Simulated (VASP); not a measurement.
# Si2Mo (P6_222) in VASP: relaxation of shape and atoms at fixed volume with PBE

Aim: the relaxation of shape and atoms at fixed volume of Si2Mo with PBE.

All numbers are computed with VASP 6.6.1; they aren't measurements. Logs are shortened: lines on timing, memory, paths and dates and some standing lists are left out, and cuts for length are marked.

**1. The cell of the first run**

Symmetry: P6_222, No. 180, hexagonal system. Conventional cell: a = 4.769 Å, b = 4.769 Å, c = 6.802 Å, α = 90.00°, β = 90.00°, γ = 120.00°. Within 3.5 Å of Si (site symmetry 2) lie 9 Si at 2.64 to 3.32 Å and 5 Mo at 2.66 to 2.77 Å. Within 3.5 Å of Mo (site symmetry 222) lie 10 Si at 2.66 to 2.77 Å and 4 Mo at 3.29 Å.

**2. Relaxation of shape and atoms at fixed volume, PBE (14.89 Å³/atom)**

The input, INCAR:

```
SYSTEM = Si2Mo
ALGO = Normal
EDIFF = 1E-6
EDIFFG = -0.01
ENCUT = 600
GGA = PE
IBRION = 2
ISIF = 4
ISMEAR = 0
KPAR = 4
LASPH = .True.
LCHARG = .False.
LREAL = .False.
LWAVE = .False.
NELM = 100
NSW = 50
PREC = Accurate
SIGMA = 0.01
```

The input, KPOINTS:

```
k-points
0
Gamma
  12 12 6
  0 0 0
```

The input, POSCAR:

```
Si2Mo
1.0
    4.7693729745      0.0000000000      0.0000000000
   -2.3846864873      4.1303981561      0.0000000000
    0.0000000000      0.0000000000      6.8015502876
Si Mo
6 3
Direct
    0.1641789257      0.8358210743      0.8333333333
    0.3283578513      0.1641789257      0.1666666667
    0.8358210743      0.6716421487      0.5000000000
    0.8358210743      0.1641789257      0.8333333333
    0.6716421487      0.8358210743      0.1666666667
    0.1641789257      0.3283578513      0.5000000000
    0.5000000000      0.0000000000      0.5000000000
    0.0000000000      0.5000000000      0.1666666667
    0.5000000000      0.5000000000      0.8333333333
```

Potentials or basis: VASP PAW PBE potentials, release 64 (Si, Mo_sv).

Started as:

```sh
cat potpaw_PBE.64/Si/POTCAR potpaw_PBE.64/Mo_sv/POTCAR > POTCAR
mpirun -np 4 vasp_std > vasp.out
```

OUTCAR:

```text
SYSTEM = Si2Mo
   EDIFF = 1E-6
   EDIFFG = -0.01
   ENCUT = 600
   GGA = PE
   IBRION = 2
   ISIF = 4
   ISMEAR = 0
   LASPH = .True.
   LREAL = .False.
   NELM = 100
   NSW = 50
   PREC = Accurate

 ion  position               nearest neighbor table
   1  0.164  0.836  0.833-   3 2.64   2 2.64   7 2.66   8 2.66   4 2.71   9 2.74   9 2.74   9 2.77
                             4 2.77   4 2.77
   2  0.328  0.164  0.167-   6 2.64   1 2.64   7 2.66   9 2.66   5 2.71   8 2.74   8 2.74   8 2.77
                             5 2.77   5 2.77
   3  0.836  0.672  0.500-   5 2.64   1 2.64   9 2.66   8 2.66   6 2.71   7 2.74   7 2.74   7 2.77
                             6 2.77   6 2.77
   4  0.836  0.164  0.833-   6 2.64   5 2.64   7 2.66   8 2.66   1 2.71   9 2.74   9 2.74   9 2.77
                             1 2.77   1 2.77
   5  0.672  0.836  0.167-   3 2.64   4 2.64   7 2.66   9 2.66   2 2.71   8 2.74   8 2.74   8 2.77
                             2 2.77   2 2.77
   6  0.164  0.328  0.500-   2 2.64   4 2.64   9 2.66   8 2.66   3 2.71   7 2.74   7 2.74   7 2.77
                             3 2.77   3 2.77
   7  0.500  0.000  0.500-   1 2.66   4 2.66   2 2.66   5 2.66   3 2.74   6 2.74   6 2.74   3 2.74
                             6 2.77   3 2.77   8 3.29   8 3.29   9 3.29   9 3.29
   8  0.000  0.500  0.167-   3 2.66   6 2.66   4 2.66   1 2.66   5 2.74   2 2.74   2 2.74   5 2.74
                             5 2.77   2 2.77   7 3.29   7 3.29   9 3.29   9 3.29
   9  0.500  0.500  0.833-   3 2.66   6 2.66   5 2.66   2 2.66   1 2.74   4 2.74   1 2.74   4 2.74
                             1 2.77   4 2.77   7 3.29   7 3.29   8 3.29   8 3.29

  LATTYP: Found a hexagonal cell.
 ALAT       =     4.7693729745
 C/A-ratio  =     1.4260889899

  Lattice vectors:

 A1 = (   4.7693729745,   0.0000000000,   0.0000000000)
 A2 = (  -2.3846864873,   4.1303981561,   0.0000000000)
 A3 = (   0.0000000000,   0.0000000000,   6.8015502876)

Analysis of symmetry for initial positions (statically):
=====================================================================
 Subroutine PRICEL returns:
 Original cell was already a primitive cell.

 Routine SETGRP: Setting up the symmetry group for a
 hexagonal supercell.

 Subroutine GETGRP returns: Found 12 space group operations
 (whereof  4 operations were pure point group operations)
 out of a pool of 24 trial point group operations.

The static configuration has the point symmetry D_2 .
 The point group associated with its full space group is D_6 .

Analysis of symmetry for dynamics (positions and initial velocities):
=====================================================================
 Subroutine PRICEL returns:
 Original cell was already a primitive cell.

 Routine SETGRP: Setting up the symmetry group for a
 hexagonal supercell.

 Subroutine GETGRP returns: Found 12 space group operations
 (whereof  4 operations were pure point group operations)
 out of a pool of 24 trial point group operations.

The dynamic configuration has the point symmetry D_2 .
 The point group associated with its full space group is D_6 .

 Subroutine INISYM returns: Found 12 space group operations
 (whereof  4 operations are pure point group operations),
 and found     1 'primitive' translations

----------------------------------------------------------------------------------------

                                     Primitive cell

  volume of cell :     133.9865

  direct lattice vectors                    reciprocal lattice vectors
     4.769372975  0.000000000  0.000000000     0.209671168  0.121053705  0.000000000
    -2.384686487  4.130398156  0.000000000     0.000000000  0.242107410  0.000000000
     0.000000000  0.000000000  6.801550288     0.000000000  0.000000000  0.147025304

  length of vectors
     4.769372975  4.769372975  6.801550288     0.242107410  0.242107410  0.147025304

  position of ions in fractional coordinates (direct lattice)
     0.164178926  0.835821074  0.833333333
[... 118 lines left out ...]
   LHFCALC =     F    Hartree Fock is set to
   AEXX    =    0.0000 exact exchange contribution
   IVDW    =     0    specifies the selected vdW correction
   LEPSILON=     F    determine dielectric tensor
   LRPA    =     F    only Hartree local field effects (RPA)
 conjugate gradient relaxation of ions
 non-spin polarized calculation
 Gauss-broadening in eV      SIGMA  =   0.01
  energy-cutoff  :      600.00
  volume of cell :      133.99
 maximum number of plane-waves:      4545
 NGX is ok and might be reduce to    40

--------------------------------------- Ionic step        1  -------------------------------------------

 number of electron      66.0000007 magnetization

 Free energy of the ion-electron system (eV)
  ---------------------------------------------------
  ext. energy  EPLUGINS =         0.00000000
  ---------------------------------------------------
  free energy    TOTEN  =       -68.89491651 eV

  energy without entropy =      -68.89491651  energy(sigma->0) =      -68.89491651

------------------------ aborting loop because EDIFF is reached ----------------------------------------

  FORCE on cell =-STRESS in cart. coord.  units (eV):
  Direction    XX          YY          ZZ          XY          YZ          ZX
  --------------------------------------------------------------------------------------
  -------------------------------------------------------------------------------------
  Total      -12.9440675    -12.9440675    -13.6721152      0.0000000      0.0000000      0.0000000
  in kB     -154.7819213   -154.7819214   -163.4877339      0.0000000      0.0000000      0.0000000
  external PRESSURE =    -157.6838589 kB  Pullay stress =       0.0000000 kB

 VOLUME and BASIS-vectors are now :
 -----------------------------------------------------------------------------
  energy-cutoff  :      600.00
  volume of cell :      133.99
      direct lattice vectors                 reciprocal lattice vectors
     4.769372975  0.000000000  0.000000000     0.209671168  0.121053705  0.000000000
    -2.384686487  4.130398156  0.000000000     0.000000000  0.242107410  0.000000000
     0.000000000  0.000000000  6.801550288     0.000000000  0.000000000  0.147025304

 POSITION                                       TOTAL-FORCE (eV/Angst)
 -----------------------------------------------------------------------------------
     -1.21014      3.45227      5.66796         0.012623     -0.007288      0.000000
      1.17455      0.67812      1.13359         0.012623      0.007288      0.000000
      2.38469      2.77415      3.40078         0.000000     -0.014575      0.000000
      3.59483      0.67812      5.66796        -0.012623      0.007288      0.000000
      1.21014      3.45227      1.13359        -0.012623     -0.007288     -0.000000
      0.00000      1.35625      3.40078        -0.000000      0.014575      0.000000
      2.38469      0.00000      3.40078         0.000000      0.000000     -0.000000
     -1.19234      2.06520      1.13359         0.000000      0.000000      0.000000
      1.19234      2.06520      5.66796         0.000000     -0.000000      0.000000
 -----------------------------------------------------------------------------------
    total drift:                                0.000000     -0.000000     -0.000001

  FREE ENERGIE OF THE ION-ELECTRON SYSTEM (eV)
  ---------------------------------------------------
  free  energy   TOTEN  =       -68.8949165058 eV

  energy  without entropy=      -68.8949165058  energy(sigma->0) =      -68.89491651

--------------------------------------- Ionic step        2  -------------------------------------------

 number of electron      66.0000006 magnetization

 Free energy of the ion-electron system (eV)
  ---------------------------------------------------
  ext. energy  EPLUGINS =         0.00000000
  ---------------------------------------------------
  free energy    TOTEN  =       -68.89604703 eV

  energy without entropy =      -68.89604703  energy(sigma->0) =      -68.89604703

 E-fermi :  11.2949     XC(G=0): -11.9352

 val. band max:       11.2555195614   @ k =   0.5000   0.0000   0.5000
 cond. band min:      11.3361020382   @ k =   0.5000   0.0000   0.0000
 fundamental gap:      0.0805824768
 Fermi energy:        11.2948952006

 k-point     1 :       0.0000    0.0000    0.0000
  band No.  band energies     occupation
      1     -49.9852      2.00000
      2     -49.9672      2.00000
      3     -49.9672      2.00000
      4     -24.1500      2.00000
      5     -24.1500      2.00000
      6     -24.1422      2.00000
[... 997 lines left out ...]
     38      12.4494      0.00000
     39      12.9655      0.00000

 [... further k-points ...]

------------------------ aborting loop because EDIFF is reached ----------------------------------------

  FORCE on cell =-STRESS in cart. coord.  units (eV):
  Direction    XX          YY          ZZ          XY          YZ          ZX
  --------------------------------------------------------------------------------------
  -------------------------------------------------------------------------------------
  Total      -13.0988929    -13.0988929    -13.2175300      0.0000000     -0.0000000      0.0000000
  in kB     -156.6332842   -156.6332842   -158.0519173      0.0000000     -0.0000000      0.0000000
  external PRESSURE =    -157.1061619 kB  Pullay stress =       0.0000000 kB

 VOLUME and BASIS-vectors are now :
 -----------------------------------------------------------------------------
  energy-cutoff  :      600.00
  volume of cell :      133.99
      direct lattice vectors                 reciprocal lattice vectors
     4.775585302  0.000000000  0.000000000     0.209398416  0.120896232  0.000000000
    -2.387792651  4.135778190  0.000000000    -0.000000000  0.241792464  0.000000000
     0.000000000  0.000000000  6.783866182     0.000000000  0.000000000  0.147408568

 POSITION                                       TOTAL-FORCE (eV/Angst)
 -----------------------------------------------------------------------------------
     -1.21111      3.45642      5.65322         0.003423     -0.001976     -0.000000
      1.17669      0.67936      1.13064         0.003423      0.001976     -0.000000
      2.38779      2.77706      3.39193         0.000000     -0.003953     -0.000000
      3.59890      0.67936      5.65322        -0.003423      0.001976     -0.000000
      1.21111      3.45642      1.13064        -0.003423     -0.001976      0.000000
      0.00000      1.35872      3.39193        -0.000000      0.003953     -0.000000
      2.38779      0.00000      3.39193        -0.000000      0.000000      0.000000
     -1.19390      2.06789      1.13064        -0.000000      0.000000     -0.000000
      1.19390      2.06789      5.65322        -0.000000      0.000000      0.000000
 -----------------------------------------------------------------------------------
    total drift:                                0.000000     -0.000000     -0.000001

  FREE ENERGIE OF THE ION-ELECTRON SYSTEM (eV)
  ---------------------------------------------------
  free  energy   TOTEN  =       -68.8960470328 eV

  energy  without entropy=      -68.8960470328  energy(sigma->0) =      -68.89604703

 reached required accuracy - stopping structural energy minimisation
```

It took 3.5 min on 4 MPI ranks of Oxide Virtual Turin-like, shared host; peak memory 0.52 GiB.

Results:

```yaml
Free_energy: -68.8960 eV
Energy_gained_by_relaxing: 0.1 meV/atom
Ionic_steps: 2
Pressure_after_relaxing: -15.7 GPa
Largest_force_after_relaxing: 0.004 eV/Å
Band_gap_on_the_k_mesh: 0.08 eV (least direct gap 0.40 eV)
```

Forces in eV/Å, atoms in the order of the input:
```
Si   0.003 -0.002  0.000
Si   0.003  0.002  0.000
Si   0.000 -0.004  0.000
Si  -0.003  0.002  0.000
Si  -0.003 -0.002  0.000
Si   0.000  0.004  0.000
Mo   0.000  0.000  0.000
Mo   0.000  0.000  0.000
Mo   0.000  0.000  0.000
```

The path:
```csv
step,energy change (eV),largest force (eV/Å),pressure (GPa),volume (Å³)
1,0.0000,0.0146,-15.77,133.99
2,-0.0011,0.0040,-15.71,133.99
```

Final structure:
```
Si Mo
1.0
     4.77559    0.00000    0.00000
    -2.38779    4.13578    0.00000
     0.00000    0.00000    6.78387
Si Mo
6 3
Direct
  0.16426 0.83574 0.83333
  0.32853 0.16426 0.16667
  0.83574 0.67147 0.50000
  0.83574 0.16426 0.83333
  0.67147 0.83574 0.16667
  0.16426 0.32853 0.50000
  0.50000 0.00000 0.50000
  0.00000 0.50000 0.16667
  0.50000 0.50000 0.83333
```
